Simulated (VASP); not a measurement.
# MoW14 (a cell with a defect) in VASP: a series of runs, part 2 of 2

VASP 6.6.1.

## (3) Relaxation of the atoms, PBE+D3(BJ)

File INCAR:

```
SYSTEM = MoW14
PREC = Accurate ; ENCUT = 520
EDIFF = 1E-6 ; ISMEAR = -1
SIGMA = 0.15 ; LREAL = Auto
LASPH = .TRUE. ; NELM = 60
ALGO = Normal ; ISIF = 2
LWAVE = .FALSE. ; LCHARG = .FALSE.
GGA = PE ; IVDW = 12
IBRION = 2 ; NSW = 80
EDIFFG = -0.03 ; KPAR = 4
```

File KPOINTS:

```
regular mesh
0
G
  3 3 3
  0 0 0
```

File POSCAR:

```
MoW14
1.0
    6.3200000000      0.0000000000      0.0000000000
    0.0000000000      6.3200000000      0.0000000000
    0.0000000000      0.0000000000      6.3200000000
Mo W
1 14
Direct
   -0.0006648000     -0.0021487000     -0.0036337000
    0.4910484000      0.0068795000     -0.0095097000
    0.0028080000      0.4993909000      0.0012843000
   -0.0096872000     -0.0004525000      0.5021992000
    0.2496663000      0.2453032000      0.2477144000
    0.5021315000      0.5049560000      0.0029633000
    0.4977334000      0.0011876000      0.4883573000
    0.7518269000      0.2562118000      0.2412767000
   -0.0021418000      0.4926534000      0.4958412000
    0.2496046000      0.7544690000      0.2508022000
    0.2502879000      0.2481549000      0.7508028000
    0.4997410000      0.4914159000      0.5050723000
    0.7484873000      0.7437529000      0.2493198000
    0.7495419000      0.2510207000      0.7510938000
    0.7508834000      0.7380693000      0.7534552000
```

Potentials or basis: VASP PAW PBE potentials, release 64 (Mo_sv, W_sv).

The run is started by

```bash
cat potpaw_PBE.64/Mo_sv/POTCAR potpaw_PBE.64/W_sv/POTCAR > POTCAR
mpirun -np 4 vasp_std > vasp.out
```

OUTCAR:

```text
SYSTEM = MoW14
   PREC = Accurate
   ENCUT = 520
   EDIFF = 1E-6
   ISMEAR = -1
   LREAL = Auto
   LASPH = .TRUE.
   NELM = 60
   ISIF = 2
   GGA = PE
   IVDW = 12
   IBRION = 2
   NSW = 80
   EDIFFG = -0.03
 IVDW          = 12

 ion  position               nearest neighbor table
   1  0.999  0.998  0.996-  11 2.73  10 2.73  14 2.73   5 2.73   8 2.74  15 2.74  13 2.77   2 3.11
                             4 3.12   3 3.15   3 3.17   4 3.20   2 3.21
   2  0.491  0.007  0.990-  11 2.63   5 2.69  14 2.71  10 2.75   8 2.78  15 2.80  13 2.84   1 3.11
                             7 3.15   6 3.15   6 3.17   7 3.17   1 3.21
   3  0.003  0.499  0.001-   8 2.68  15 2.70  13 2.73   5 2.73  11 2.73  10 2.74  14 2.74   9 3.13
                             1 3.15   6 3.16   6 3.16   1 3.17   9 3.19
   4  0.990  1.000  0.502-  14 2.70  13 2.74  15 2.75  10 2.76   8 2.76  11 2.76   5 2.77   7 3.11
                             9 3.12   1 3.12   1 3.20   9 3.20   7 3.21
   5  0.250  0.245  0.248-   7 2.67   2 2.69   9 2.73   3 2.73   1 2.73  12 2.75   6 2.76   4 2.77
                            10 3.10  11 3.14   8 3.15   8 3.17  11 3.18  10 3.22
   6  0.502  0.505  0.003-  13 2.67  15 2.67   8 2.69  10 2.74  14 2.75   5 2.76  11 2.78  12 3.15
                             2 3.15   3 3.16   3 3.16   2 3.17  12 3.17
   7  0.498  0.001  0.488-  10 2.67   5 2.67  13 2.73   8 2.76  11 2.76  14 2.79  15 2.85  12 3.10
                             4 3.11   2 3.15   2 3.17   4 3.21  12 3.22
   8  0.752  0.256  0.241-   3 2.68   6 2.69   9 2.69   1 2.74  12 2.74   7 2.76   4 2.76   2 2.78
                            13 3.08  14 3.10   5 3.15   5 3.17  14 3.22  13 3.24
   9  0.998  0.493  0.496-   8 2.69  14 2.72  13 2.73   5 2.73  15 2.74  11 2.74  10 2.77   4 3.12
                             3 3.13  12 3.15  12 3.17   3 3.19   4 3.20
  10  0.250  0.754  0.251-   7 2.67   1 2.73   6 2.74   3 2.74   2 2.75   4 2.76   9 2.77  12 2.80
                             5 3.10  13 3.15  13 3.17   5 3.22
  11  0.250  0.248  0.751-   2 2.63  12 2.69   1 2.73   3 2.73   9 2.74   7 2.76   4 2.76   6 2.78
                             5 3.14  14 3.16  14 3.16   5 3.18
  12  0.500  0.491  0.505-  14 2.69  11 2.69  15 2.72   8 2.74   5 2.75  13 2.76  10 2.80   7 3.10
                             6 3.15   9 3.15   9 3.17   6 3.17   7 3.22
  13  0.748  0.744  0.249-   6 2.67   3 2.73   9 2.73   7 2.73   4 2.74  12 2.76   1 2.77   2 2.84
                             8 3.08  15 3.13  10 3.15  10 3.17  15 3.19   8 3.24
  14  0.750  0.251  0.751-  12 2.69   4 2.70   2 2.71   9 2.72   1 2.73   3 2.74   6 2.75   7 2.79
                            15 3.08   8 3.10  11 3.16  11 3.16   8 3.22  15 3.24
  15  0.751  0.738  0.753-   6 2.67   3 2.70  12 2.72   9 2.74   1 2.74   4 2.75   2 2.80   7 2.85
                            14 3.08  13 3.13  13 3.19  14 3.24

  LATTYP: Found a simple cubic cell.
 ALAT       =     6.3200000000

  Lattice vectors:

 A1 = (   6.3200000000,   0.0000000000,   0.0000000000)
 A2 = (   0.0000000000,   6.3200000000,   0.0000000000)
 A3 = (   0.0000000000,   0.0000000000,   6.3200000000)

Analysis of symmetry for initial positions (statically):
[... 161 lines left out ...]
  volume/ion in A,a.u.               =      16.83       113.57
  Fermi-wavevector in a.u.,A,eV,Ry     =   1.539681  2.909576 32.254225  2.370619
  Thomas-Fermi vector in A             =   2.645875
   LORBIT       =      0    0 simple, 1 ext, 2 COOP (PROOUT), +10 PAW based schemes
   GGA     = PE    functional components
   LHFCALC =     F    Hartree Fock is set to
   AEXX    =    0.0000 exact exchange contribution
   IVDW    =    12    specifies the selected vdW correction
   LEPSILON=     F    determine dielectric tensor
   LRPA    =     F    only Hartree local field effects (RPA)
 conjugate gradient relaxation of ions
 non-spin polarized calculation
  energy-cutoff  :      520.00
  volume of cell :      252.44
 maximum number of plane-waves:      6859
   NGX = 23   NGY = 23   NGZ = 23

--------------------------------------- Ionic step        1  -------------------------------------------

 number of electron     209.9999999 magnetization

 Free energy of the ion-electron system (eV)
  ---------------------------------------------------
  ext. energy  EPLUGINS =         0.00000000
  ---------------------------------------------------
  free energy    TOTEN  =      -188.86047622 eV

  energy without entropy =     -188.13929725  energy(sigma->0) =     -188.49988673

------------------------ aborting loop because EDIFF is reached ----------------------------------------

 Edisp (eV)   -9.81563

 E8    (eV) :    -5.0044
[... 415 lines left out ...]
--------------------------------------- Ionic step        9  -------------------------------------------

 number of electron     210.0000000 magnetization

 Free energy of the ion-electron system (eV)
  ---------------------------------------------------
  ext. energy  EPLUGINS =         0.00000000
  ---------------------------------------------------
  free energy    TOTEN  =      -189.27831966 eV

  energy without entropy =     -188.54161922  energy(sigma->0) =     -188.90996944

 E-fermi :  10.3175     XC(G=0): -13.1996

 val. band max:       10.3166439350   @ k =  -0.3333   0.0000   0.3333
 cond. band min:      10.3971176701   @ k =   0.3333   0.3333   0.3333
 fundamental gap:      0.0804737351
 Fermi energy:        10.3175458075

 k-point     1 :       0.0000    0.0000    0.0000
  band No.  band energies     occupation
      1     -63.5878      2.00000
      2     -63.5109      2.00000
      3     -63.5109      2.00000
      4     -63.5016      2.00000
      5     -63.5015      2.00000
      6     -63.5014      2.00000
[... 1669 lines left out ...]
    116      12.5977      0.00000
    117      12.6818      0.00000
 [bands above 117 left out]

------------------------ aborting loop because EDIFF is reached ----------------------------------------

 Edisp (eV)   -9.81802

 E8    (eV) :    -5.0059
[... 38 lines left out ...]
  FREE ENERGIE OF THE ION-ELECTRON SYSTEM (eV)
  ---------------------------------------------------
  free  energy   TOTEN  =      -199.0963429702 eV

  energy  without entropy=     -198.3596425258  energy(sigma->0) =     -198.72799275

 reached required accuracy - stopping structural energy minimisation
```

CONTCAR:

```text
MoW14
   1.00000000000000
     6.3200000000000003    0.0000000000000000    0.0000000000000000
     0.0000000000000000    6.3200000000000003    0.0000000000000000
     0.0000000000000000    0.0000000000000000    6.3200000000000003
  Mo              W
     1    14
Direct
     0.0013457518797630    0.9961041231631450    0.9958210837358008
[... 19 lines left out ...]
  0.00000000E+00  0.00000000E+00  0.00000000E+00
  0.00000000E+00  0.00000000E+00  0.00000000E+00
  0.00000000E+00  0.00000000E+00  0.00000000E+00
  0.00000000E+00  0.00000000E+00  0.00000000E+00
  0.00000000E+00  0.00000000E+00  0.00000000E+00
  0.00000000E+00  0.00000000E+00  0.00000000E+00
  0.00000000E+00  0.00000000E+00  0.00000000E+00
  0.00000000E+00  0.00000000E+00  0.00000000E+00
  0.00000000E+00  0.00000000E+00  0.00000000E+00
  0.00000000E+00  0.00000000E+00  0.00000000E+00
  0.00000000E+00  0.00000000E+00  0.00000000E+00
```

Wall time 28 min (4 MPI ranks of Intel Xeon Platinum 8375C at 2.90GHz (Ice Lake), shared host); peak memory 0.54 GiB.

Results:

- Free energy: -199.0963 eV
- Energy gained by relaxing: 28.0 meV/atom
- Ionic steps: 9
- Pressure after relaxing: -6.6 GPa
- Largest force after relaxing: 0.017 eV/Å
- Dispersion energy per atom: -0.655 eV

Forces on the atoms (eV/Å):
```
Mo   0.009 -0.008 -0.007
W    0.005  0.008 -0.002
W    0.001 -0.003  0.002
W   -0.004 -0.002  0.006
W    0.000  0.001  0.000
W   -0.009  0.014 -0.004
W   -0.004 -0.015  0.005
W   -0.001  0.007  0.003
W    0.008  0.008 -0.002
W   -0.001  0.001 -0.006
W   -0.002  0.001  0.003
W    0.003 -0.002 -0.004
W   -0.004 -0.005  0.002
W    0.001 -0.002  0.003
W   -0.003 -0.003  0.000
```

Step by step:
```csv
step,energy change (eV),largest force (eV/Å),pressure (GPa)
1,0.0000,1.4418,-5.07
2,-0.3763,0.4821,-6.59
3,-0.3768,0.4908,-6.56
4,-0.4150,0.1704,-6.70
5,-0.4162,0.1417,-6.71
6,-0.4200,0.0340,-6.64
7,-0.4200,0.0363,-6.63
8,-0.4200,0.0371,-6.62
9,-0.4202,0.0173,-6.63
```

Final structure:
```
CELL_PARAMETERS angstrom
6.32000 0.00000 0.00000
0.00000 6.32000 0.00000
0.00000 0.00000 6.32000
ATOMIC_POSITIONS crystal
Mo 0.00135 0.99610 0.99582
W 0.49632 0.99621 0.99608
W 0.00112 0.50109 0.99609
W 0.00116 0.99640 0.50073
W 0.24868 0.24844 0.24819
W 0.49605 0.50134 0.99597
W 0.49601 0.99631 0.50119
W 0.74917 0.24826 0.24800
W 0.00125 0.50146 0.50129
W 0.24859 0.74887 0.24851
W 0.24859 0.24866 0.74863
W 0.49606 0.50145 0.50120
W 0.74907 0.74883 0.24818
W 0.74902 0.24847 0.74850
W 0.74883 0.74896 0.74865
```

Caveat: spin-orbit coupling is left out, which moves the levels of the heavy elements.
